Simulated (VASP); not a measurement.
Wanted: the native input for a VASP 6.6.1 run.

```
Task                   : single point
Functional             : PBE
Potentials or basis    : VASP PAW PBE potentials, release 64 (Ga_d, Sb)
Cutoff                 : 500 eV
k mesh                 : 5 × 5 × 5
Occupations            : gaussian, width 0.2 eV
Spin                   : no spin polarisation
Dipole correction      : no
Further INCAR settings : ALGO = Normal; EDIFF = 1e-06; NBANDS = 22
```

The structure of GaSb3 lies in POSCAR:

```
GaSb3
1.0
   -3.0143006696      3.0143006696      3.0389901235
    3.0143006696     -3.0143006696      3.0389901235
    3.0143006696      3.0143006696     -3.0389901235
Ga Sb
1 3
Direct
    0.5000000000      0.5000000000      0.0000000000
    0.5000000000      0.0000000000      0.5000000000
    0.0000000000      0.5000000000      0.5000000000
    0.0000000000      0.0000000000      0.0000000000
```

The cell was generated, and may not be a known phase.

One way to write it, as run:

INCAR

```
SYSTEM = GaSb3
PREC = Accurate
ENCUT = 500
EDIFF = 1E-6
ISMEAR = 0
SIGMA = 0.2
LREAL = .False.
LASPH = .True.
NELM = 120
ALGO = Normal
ISIF = 2
LWAVE = .False.
LCHARG = .True.
GGA = PE
LELF = .True.
LVHAR = .True.
NBANDS = 22
GGA_COMPAT = .False.
```

KPOINTS

```
Automatic mesh
0
Gamma
  5 5 5
  0 0 0
```

Potentials or basis: VASP PAW PBE potentials, release 64 (Ga_d, Sb).

The run is started by

```sh
$ cat potpaw_PBE.64/Ga_d/POTCAR potpaw_PBE.64/Sb/POTCAR > POTCAR
$ mpirun -np 1 vasp_std > vasp.out
```

It gave:

| Property | Result |
| --- | --- |
| Pressure | 0.0 GPa |
| Band gap on the k mesh | zero (bands 14 and 15 overlap by 2.60 eV) |

Caveat: spin-orbit coupling is left out, which moves the levels of the heavy elements.

Run time: 51 s on 1 thread of Intel Xeon 8481C, on a shared host, peak memory 0.25 GiB.
